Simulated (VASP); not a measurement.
Cs3Bi:

```
CELL_PARAMETERS angstrom
0.00000 4.69659 4.69659
4.69659 0.00000 4.69659
4.69659 4.69659 0.00000
ATOMIC_POSITIONS crystal
Cs 0.25000 0.25000 0.25000
Cs 0.75000 0.75000 0.75000
Cs 0.50000 0.50000 0.50000
Bi 0.00000 0.00000 0.00000
```

| Property | Result |
| --- | --- |
| Program | VASP 6.6.1 |
| Task | relaxation of cell and atoms |
| Functional | PBEsol |
| Dispersion | D3(BJ) |
| Potentials or basis | VASP PAW PBE potentials, release 64 (Cs_sv, Bi_d) |
| Cutoff | 500 eV |
| k mesh | 4 × 4 × 4 |
| Occupations | fermi-dirac, width 0.1 eV |
| Spin | no spin polarisation |

At the start: pressure -1.4 GPa; volume 51.80 Å³/atom.

Q: How do energy, volume and symmetry change on relaxing?

A: Over 5 steps the energy falls by 39.1 meV/atom and the volume is 44.30 Å³/atom (-14.5 %); space group Fm-3m (No. 225, to 0.1 Å) before and after.

The path:
| step | energy change (eV) | largest force (eV/Å) | pressure (GPa) | volume (Å³) |
| --- | --- | --- | --- | --- |
| 1 | 0.0000 | 0.0000 | -1.42 | 207.19 |
| 2 | -0.1017 | 0.0000 | -0.96 | 193.71 |
| 3 | -0.1556 | 0.0000 | -0.14 | 178.84 |
| 4 | -0.1564 | 0.0000 | 0.03 | 176.63 |
| 5 | -0.1564 | 0.0000 | -0.01 | 177.21 |

Final structure:
```
Cs Bi
1.0
     0.00000    4.45816    4.45816
     4.45816    0.00000    4.45816
     4.45816    4.45816    0.00000
Cs Bi
3 1
Cartesian
  2.2291 2.2291 2.2291
  6.6872 6.6872 6.6872
  4.4582 4.4582 4.4582
  0.0000 0.0000 0.0000
```

Caveat: the PAW data sets were made with another functional, which shifts forces and pressure a little.

The PBEsol+D3(BJ) cell relaxation behind this (4 atoms in its input) took 3.2 min (wall time) on one MPI rank of Intel Xeon 8481C. The command was `mpirun -np 1 vasp_std > vasp.out`. The host was shared with other jobs, which can slow a run.
